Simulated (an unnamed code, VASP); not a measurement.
## One calculation of Ta2N3, two programs

Contents of POSCAR:

```
Ta2N3
1.0
    8.3636000609      0.0000000000      0.0000000000
    0.0000000000      3.0450576557      0.0000000000
    0.0000000000      0.0000000000      8.3238946451
Ta N
8 12
Direct
    0.0208895200      0.2500000000      0.6869830600
    0.9791104800      0.7500000000      0.3130169400
    0.4791104800      0.7500000000      0.1869830600
    0.5208895200      0.2500000000      0.8130169400
    0.1938835800      0.2500000000      0.0050361000
    0.8061164200      0.7500000000      0.9949639000
    0.3061164200      0.7500000000      0.5050361000
    0.6938835800      0.2500000000      0.4949639000
    0.4538238300      0.2500000000      0.3746683400
    0.5461761700      0.7500000000      0.6253316600
    0.0461761700      0.7500000000      0.8746683400
    0.9538238300      0.2500000000      0.1253316600
    0.1209778200      0.2500000000      0.4514138000
    0.8790221800      0.7500000000      0.5485862000
    0.3790221800      0.7500000000      0.9514138000
    0.6209778200      0.2500000000      0.0485862000
    0.2801643100      0.2500000000      0.6996056000
    0.7198356900      0.7500000000      0.3003944000
    0.2198356900      0.7500000000      0.1996056000
    0.7801643100      0.2500000000      0.8003944000
```

The input INCAR.step1:

```
SYSTEM = Ta2N3
PREC = Accurate ; ENCUT = 520
ISMEAR = 0 ; SIGMA = 0.05
LREAL = Auto ; LASPH = .True.
NELM = 80 ; NBANDS = 90
GGA = PE ; ALGO = Normal
EDIFF = 1E-4 ; LWAVE = .True.
LCHARG = .False. ; KPAR = 4
```

File INCAR.step2:

```
SYSTEM = Ta2N3
PREC = Accurate ; ENCUT = 520
EDIFF = 1E-7 ; ISMEAR = 0
SIGMA = 0.05 ; LREAL = Auto
LASPH = .True. ; NELM = 80
ALGO = Normal ; ISIF = 2
LWAVE = .False. ; LCHARG = .False.
METAGGA = R2SCAN ; LMIXTAU = .True.
NBANDS = 90 ; ISTART = 1
KPAR = 4
```

KPOINTS

```
regular mesh
0
Gamma
  4 8 4
  0 0 0
```

Input for the unnamed code:

```yaml
crystal:
  lattice:
    - [8.3636000609, 0.0, 0.0]
    - [0.0, 3.0450576557, 0.0]
    - [0.0, 0.0, 8.3238946451]
  atoms:
    - { symbol: Ta, position: [0.02088952, 0.25, 0.68698306] }
    - { symbol: Ta, position: [0.97911048, 0.75, 0.31301694] }
    - { symbol: Ta, position: [0.47911048, 0.75, 0.18698306] }
    - { symbol: Ta, position: [0.52088952, 0.25, 0.81301694] }
    - { symbol: Ta, position: [0.19388358, 0.25, 0.0050361] }
    - { symbol: Ta, position: [0.80611642, 0.75, 0.9949639] }
    - { symbol: Ta, position: [0.30611642, 0.75, 0.5050361] }
    - { symbol: Ta, position: [0.69388358, 0.25, 0.4949639] }
    - { symbol: "N", position: [0.45382383, 0.25, 0.37466834] }
    - { symbol: "N", position: [0.54617617, 0.75, 0.62533166] }
    - { symbol: "N", position: [0.04617617, 0.75, 0.87466834] }
    - { symbol: "N", position: [0.95382383, 0.25, 0.12533166] }
    - { symbol: "N", position: [0.12097782, 0.25, 0.4514138] }
    - { symbol: "N", position: [0.87902218, 0.75, 0.5485862] }
    - { symbol: "N", position: [0.37902218, 0.75, 0.9514138] }
    - { symbol: "N", position: [0.62097782, 0.25, 0.0485862] }
    - { symbol: "N", position: [0.28016431, 0.25, 0.6996056] }
    - { symbol: "N", position: [0.71983569, 0.75, 0.3003944] }
    - { symbol: "N", position: [0.21983569, 0.75, 0.1996056] }
    - { symbol: "N", position: [0.78016431, 0.25, 0.8003944] }
basis:
  ecutwfc: 500
  fft_grid_basis: typed
kpoints:
  mp_grid: { grid: [4, 8, 4] }
hamiltonian:
  xc: r2scan
  pseudopotentials: { kind: paw }
scf:
  occupations: { method: gaussian, width: 0.05 }
output:
  forces: true
  stress: true
  eigenvalues: true
  bader: true
  write_density: true
  volumetric_format: npy
  elf: true
```

Alike in both runs: task single point; functional r2SCAN; k mesh 4 × 8 × 4; occupations gaussian, width 0.05 eV; no spin polarisation.

|  | VASP | unnamed code |
| --- | --- | --- |
| version | VASP 6.6.1 | unnamed code |
| potentials or method | VASP PAW PBE potentials, release 64 (Ta_pv, N) | scalar-relativistic, plane waves, PAW |
| plane-wave cutoff (eV) | 520 | 500 |
| valence electrons in the cell | 148 | 164 |

The unnamed code gave:

- gap on the k mesh at the Fermi level (eV): none
- pressure (GPa): -20.3
- traceless stress, the component that is largest in VASP (GPa): 0.60
- rms of the force components (eV/Å): 0.147

**Question.** What did VASP give for the same quantities?

**Answer.** gap on the k mesh at the Fermi level (eV): none; pressure (GPa): -18.9; traceless stress, the component that is largest in VASP (GPa): 0.62; rms of the force components (eV/Å): 0.142.

VASP's potentials were made for PBE, not for r2SCAN. Atom by atom the forces differ by 0.010 eV/Å (rms over components). A gap of «none» marks a metal or a gap that the smearing closes. With one functional, cell and mesh, what is left measures potentials, basis and numerics. VASP's potentials hold 148 valence electrons a cell and the unnamed code's 164, so a difference there can come from the potentials and not from the codes.

Spin-orbit coupling is off throughout.

How long it took:

- unnamed code: 62 s of wall time on 4 threads of an Intel Xeon 6975P-C (Granite Rapids), started by `dft run input.yaml --threads 4 --pin off --max-ram 8192MiB --backend cpu --events-out ev --progress --plain --runs-dir out`.

Each time is that of a single run on a shared host, so it is rough. A time includes anything else that the run computed. The unnamed code was a development build. These times show the scale of the cost.
